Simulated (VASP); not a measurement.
# InPd (Fm-3m) in VASP: single point with HF

Aim: the single point of InPd with HF.

All numbers are computed with VASP 6.6.1; they aren't measurements. Logs are shortened: lines on timing, memory, paths and dates and some standing lists are left out, and cuts for length are marked.

### 1 The cell of the first run

Symmetry: Fm-3m, No. 225, cubic system. Conventional cell: a = 5.534 Å, b = 5.534 Å, c = 5.534 Å, α = 90.00°, β = 90.00°, γ = 90.00°. Within 3.6 Å of In (site symmetry m-3m) lie 6 Pd at 2.77 Å. Pd (site symmetry m-3m) has 6 In at 2.77 Å within 3.6 Å.

### 2 Single point, HF

Contents of POSCAR:

```
InPd
1.0
    0.0000000000      2.7669120113      2.7669120113
    2.7669120113      0.0000000000      2.7669120113
    2.7669120113      2.7669120113      0.0000000000
In Pd
1 1
Direct
    0.0000000000      0.0000000000      0.0000000000
    0.5000000000      0.5000000000      0.5000000000
```

Contents of INCAR.step1:

```
  PREC = Accurate
  ENCUT = 450
  EDIFF = 1E-5
  ISMEAR = -1
  SIGMA = 0.05
  LREAL = False
  LASPH = True
  NELM = 120
  ALGO = Normal
  ISIF = 2
  LWAVE = True
  LCHARG = False
  NBANDS = 18
  GGA = PE
  GGA_COMPAT = False
  KPAR = 8
```

Contents of INCAR.step2:

```
  PREC = Accurate
  ENCUT = 450
  EDIFF = 1E-6
  ISMEAR = -1
  SIGMA = 0.05
  LREAL = False
  LASPH = True
  NELM = 120
  ALGO = Normal
  ISIF = 2
  LWAVE = False
  LCHARG = False
  GGA = PE
  LHFCALC = True
  AEXX = 1.0
  ALDAC = 0.0
  AGGAC = 0.0
  PRECFOCK = Normal
  NBANDS = 18
  ISTART = 1
  GGA_COMPAT = False
  KPAR = 8
```

Contents of KPOINTS:

```
regular mesh
0
Gamma
  4 4 4
```

Potentials or basis: VASP PAW PBE potentials, release 64 (In_d, Pd).

Launch:

```
$ cat potpaw_PBE.64/In_d/POTCAR potpaw_PBE.64/Pd/POTCAR > POTCAR
$ cp INCAR.step1 INCAR
$ mpirun -np 8 vasp_std > vasp.out
$ cp INCAR.step2 INCAR
$ mpirun -np 8 vasp_std > vasp.out
```

OUTCAR:

```text
PREC = Accurate
   ENCUT = 450
   EDIFF = 1E-6
   ISMEAR = -1
   LREAL = False
   LASPH = True
   NELM = 120
   ISIF = 2
   GGA = PE
   LHFCALC = True
   AEXX = 1.0
   PRECFOCK = Normal
   ISTART = 1

 ion  position               nearest neighbor table
   1  0.000  0.000  0.000-   2 2.77   2 2.77   2 2.77   2 2.77   2 2.77   2 2.77
   2  0.500  0.500  0.500-   1 2.77   1 2.77   1 2.77   1 2.77   1 2.77   1 2.77

  LATTYP: Found a face centered cubic cell.
 ALAT       =     5.5338240226

  Lattice vectors:

 A1 = (   0.0000000000,   2.7669120113,   2.7669120113)
 A2 = (   2.7669120113,   0.0000000000,   2.7669120113)
 A3 = (   2.7669120113,   2.7669120113,   0.0000000000)

Analysis of symmetry for initial positions (statically):
=====================================================================
 Subroutine PRICEL returns:
 Original cell was already a primitive cell.

 Routine SETGRP: Setting up the symmetry group for a
 face centered cubic supercell.

 Subroutine GETGRP returns: Found 48 space group operations
 (whereof 48 operations were pure point group operations)
 out of a pool of 48 trial point group operations.

The static configuration has the point symmetry O_h .

Analysis of symmetry for dynamics (positions and initial velocities):
=====================================================================
 Subroutine PRICEL returns:
 Original cell was already a primitive cell.

 Routine SETGRP: Setting up the symmetry group for a
 face centered cubic supercell.

 Subroutine GETGRP returns: Found 48 space group operations
 (whereof 48 operations were pure point group operations)
 out of a pool of 48 trial point group operations.

The dynamic configuration has the point symmetry O_h .

 Subroutine INISYM returns: Found 48 space group operations
 (whereof 48 operations are pure point group operations),
 and found     1 'primitive' translations

----------------------------------------------------------------------------------------

                                     Primitive cell
[... 71 lines left out ...]
   LASPH  =      T    aspherical Exc in radial PAW
   ENCUT  =  450.0 eV  33.07 Ry    5.75 a.u.   6.77  6.77  6.77*2*pi/ulx,y,z
   NELM   =    120;   NELMIN=  2; NELMDL=  0     # of ELM steps
   EDIFF  = 0.1E-05   stopping-criterion for ELM
   LREAL  =      F    real-space projection
   EDIFFG = 0.1E-04   stopping-criterion for IOM
   NSW    =      0    number of steps for IOM
   IBRION =     -1    ionic relax: 0-MD 1-quasi-New 2-CG
   NFREE  =      0    steps in history (QN), initial steepest desc. (CG)
   ISIF   =      2    stress and relaxation
   ISYM   =      3    0-nonsym 1-usesym 2-fastsym
   POTIM  = 0.5000    time-step for ionic-motion
   TEBEG  =    0.0;   TEEND  =   0.0 temperature during run
   PSTRESS=    0.0 pullay stress
   NELECT =      23.0000    total number of electrons
   NUPDOWN=      -1.0000    fix difference up-down
   EMIN   =  10.00;   EMAX   =-10.00  energy-range for DOS
   EFERMI =   0.00;   METHOD = LEGACY
   ISMEAR =    -1;   SIGMA  =   0.05  broadening in eV -4-tet -1-fermi 0-gaus
   EFERMI_NEDOS =   21; number of points for ismear=-14 and -15
   IALGO  =     38    algorithm
   IMIX   =      1    mixing-type and parameters
     AMIX     =   0.40;   BMIX     =  1.00
     AMIX_MAG =   1.60;   BMIX_MAG =  1.00
  volume/ion in A,a.u.               =      21.18       142.95
  Fermi-wavevector in a.u.,A,eV,Ry     =   1.335505  2.523738 24.266982  1.783573
  Thomas-Fermi vector in A             =   2.464204
   LORBIT       =      0    0 simple, 1 ext, 2 COOP (PROOUT), +10 PAW based schemes
   GGA     = PE    functional components
   LHFCALC =     T    Hartree Fock is set to
   PRECFOCK=normal    Normal, Fast or Accurate (Low or Medium for compatibility)
   ENCUT4O =  -1.0   cutoff for four orbital integrals eV
   NKREDX  =     1    reduce k-point grid by
   NKREDY  =     1    reduce k-point grid by
   NKREDZ  =     1    reduce k-point grid by
   AEXX    =    1.0000 exact exchange contribution
   HFSCREEN=    0.0000 screening length (either q_TF or 0.3 A-1)
   HFSCREENC=   0.0000 screening length for correlation (either q_TF or 0.3 A-1)
   ENCUTFOCK=  -1.0 apply spherical cutoff to Coloumb kernel
   IVDW    =     0    specifies the selected vdW correction
   LEPSILON=     F    determine dielectric tensor
   LRPA    =     F    only Hartree local field effects (RPA)
 non-spin polarized calculation
  energy-cutoff  :      450.00
  volume of cell :       42.37
 maximum number of plane-waves:       941
  NGX = 24; NGY = 24; NGZ = 24

 number of electron      22.9999985 magnetization

 Free energy of the ion-electron system (eV)
  ---------------------------------------------------
  ext. energy  EPLUGINS =         0.00000000
  ---------------------------------------------------
  free energy    TOTEN  =       -15.17962580 eV

  energy without entropy =      -15.17365848  energy(sigma->0) =      -15.17664214

 E-fermi :   7.7521     XC(G=0):   0.0000

 val. band max:        7.7173985025   @ k =  -0.2500   0.5000   0.2500
 cond. band min:      10.6467635250   @ k =  -0.2500   0.5000   0.2500
 fundamental gap:      2.9293650225
 Fermi energy:         7.7520558618

 k-point     1 :       0.0000    0.0000    0.0000
  band No.  band energies     occupation
      1     -15.5628      2.00000
      2     -15.5626      2.00000
      3     -15.5196      2.00000
      4     -15.5194      2.00000
      5     -15.5092      2.00000
      6      -5.5021      2.00000
[... 145 lines left out ...]
      5     -15.3777      2.00000
      6      -1.7405      2.00000
[... 10 lines left out ...]
     17      24.5255      0.00000
     18      24.6109      0.00000

------------------------ aborting loop because EDIFF is reached ----------------------------------------

  FORCE on cell =-STRESS in cart. coord.  units (eV):
  Direction    XX          YY          ZZ          XY          YZ          ZX
  --------------------------------------------------------------------------------------
  -------------------------------------------------------------------------------------
  Total       -0.0342125     -0.0342125     -0.0342125      0.0000000      0.0000000      0.0000000
  in kB       -1.2938375     -1.2938375     -1.2938375      0.0000000      0.0000000      0.0000000
  external PRESSURE =      -1.2938375 kB  Pullay stress =       0.0000000 kB

 VOLUME and BASIS-vectors are now :
 -----------------------------------------------------------------------------
  energy-cutoff  :      450.00
  volume of cell :       42.37
      direct lattice vectors                 reciprocal lattice vectors
     0.000000000  2.766912011  2.766912011    -0.180706867  0.180706867  0.180706867
     2.766912011  0.000000000  2.766912011     0.180706867 -0.180706867  0.180706867
     2.766912011  2.766912011  0.000000000     0.180706867  0.180706867 -0.180706867

 POSITION                                       TOTAL-FORCE (eV/Angst)
 -----------------------------------------------------------------------------------
      0.00000      0.00000      0.00000         0.000000     -0.000000     -0.000000
      2.76691      2.76691      2.76691        -0.000000      0.000000      0.000000
 -----------------------------------------------------------------------------------
    total drift:                               -0.000000     -0.000000     -0.000000

  FREE ENERGIE OF THE ION-ELECTRON SYSTEM (eV)
  ---------------------------------------------------
  free  energy   TOTEN  =       -15.1796257993 eV

  energy  without entropy=      -15.1736584787  energy(sigma->0) =      -15.17664214
```

OUTCAR.step1:

```text
PREC = Accurate
   ENCUT = 450
   EDIFF = 1E-5
   ISMEAR = -1
   LREAL = False
[... 370 lines left out ...]
      0.00000      0.00000      0.00000         0.000000     -0.000000     -0.000000
      2.76691      2.76691      2.76691        -0.000000      0.000000      0.000000
 -----------------------------------------------------------------------------------
    total drift:                                0.000000      0.000000      0.000000

  FREE ENERGIE OF THE ION-ELECTRON SYSTEM (eV)
  ---------------------------------------------------
  free  energy   TOTEN  =        -8.2068507439 eV

  energy  without entropy=       -8.1929586782  energy(sigma->0) =       -8.19990471
```

Wall time 15 min (8 MPI ranks of AMD EPYC 7R43 (Zen 3), shared host); peak memory 0.14 GiB.

Results:

- Free energy: -15.1796 eV
- Pressure: -0.1 GPa
- Band gap on the k mesh: zero (an odd number of electrons rules out a gap without spin polarisation)

Levels at points of the mesh, in eV from the Fermi level:
```csv
k point,band 7,band 8,band 9,band 10,band 11,band 12,band 13,band 14,band 15,band 16
"(0.00, 0.00, 0.00)",-7.74,-7.72,-7.72,-6.25,-6.25,10.82,10.82,10.82,14.05,17.79
"(0.50, 0.00, 0.00)",-7.86,-7.85,-7.68,-6.80,-6.78,-3.34,12.65,13.02,13.02,13.36
"(0.50, 0.50, 0.00)",-8.24,-7.00,-6.99,-5.80,-4.04,3.07,5.12,5.13,10.35,12.31
```

Caveat: the k points lie up to 0.49 Å⁻¹ apart, too coarse for converged energies and pressures of a metal; the PAW data sets were made with another functional, which shifts forces and pressure a little; spin-orbit coupling is left out, which moves the levels of the heavy elements.

The gap in the log of VASP goes by the Fermi energy; the results here count the filled bands.